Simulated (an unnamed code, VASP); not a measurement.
# One calculation of In, two programs

```
CELL_PARAMETERS angstrom
-1.81388 1.81388 1.81388
1.81388 -1.81388 1.81388
1.81388 1.81388 -1.81388
ATOMIC_POSITIONS crystal
In 0.00000 0.00000 0.00000
```

Alike in both runs: task single point; functional LDA; k mesh 14 × 14 × 14; occupations fermi-dirac, width 0.1 eV; no spin polarisation.

|  | VASP | unnamed code |
| --- | --- | --- |
| version | VASP 6.6.1 | unnamed code |
| potentials or method | VASP PAW LDA potentials, release 64 (In_d), cutoff 520 eV | plane waves (420 eV) with PAW, scalar-relativistic |
| valence electrons in the cell | 13 | 13 |

|  | VASP | unnamed code | unnamed code less VASP |
| --- | --- | --- | --- |
| pressure (GPa) | 2.1 | 2.1 | -0.05 |

LDA's correlation is that of Perdew and Zunger in VASP and of Perdew and Wang (1992) in the unnamed code.
